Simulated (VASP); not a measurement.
Set up this calculation in VASP 6.6.1, as the native input.

| Item | Value |
| --- | --- |
| Task | single point |
| Functional | PBE |
| Potentials or basis | VASP PAW PBE potentials, release 64 (Fr_sv, Cl) |
| Cutoff | 500 eV |
| k mesh | 4 × 4 × 4 |
| Occupations | gaussian, width 0.05 eV |
| Spin | no spin polarisation |
| Dipole correction | no |
| Further INCAR settings | ALGO = Normal; EDIFF = 1e-06; NBANDS = 15 |

The structure of FrCl lies in POSCAR:

```
FrCl
1.0
    0.0000000000      3.9196195660      3.9196195660
    3.9196195660      0.0000000000      3.9196195660
    3.9196195660      3.9196195660      0.0000000000
Fr Cl
1 1
Direct
    0.5000000000      0.5000000000      0.5000000000
    0.0000000000      0.0000000000      0.0000000000
```

One way to write it, as run:

INCAR

```
SYSTEM = FrCl
PREC     = Accurate       ! precision mode
ENCUT    = 500            ! plane-wave cutoff, eV
EDIFF    = 1E-6           ! SCF threshold, eV
ISMEAR   = 0              ! smearing method
SIGMA    = 0.05           ! smearing width, eV
LREAL    = .FALSE.        ! projectors in reciprocal space
LASPH    = .TRUE.         ! aspherical terms in the spheres
NELM     = 120            ! most SCF steps
ALGO     = Normal         ! electronic algorithm
ISIF     = 2              ! what is computed and relaxed
LWAVE    = .FALSE.        ! write WAVECAR
LCHARG   = .FALSE.        ! write CHGCAR
GGA      = PE             ! functional
NBANDS   = 15             ! bands
GGA_COMPAT= .FALSE.
```

KPOINTS

```
regular mesh
0
G
  4 4 4
  0 0 0
```

Potentials or basis: VASP PAW PBE potentials, release 64 (Fr_sv, Cl).

Run with:

```bash
$ cat potpaw_PBE.64/Fr_sv/POTCAR potpaw_PBE.64/Cl/POTCAR > POTCAR
$ mpirun -np 1 vasp_std > vasp.out
```

Results of the run:

The pressure is -1.5 GPa and the band gap on the k mesh is 3.78 eV.

Caveat: spin-orbit coupling is left out, which moves the levels of the heavy elements.

Wall time 38 s on 1 thread of Intel Xeon 8259CL, on a shared host, peak memory 0.24 GiB.
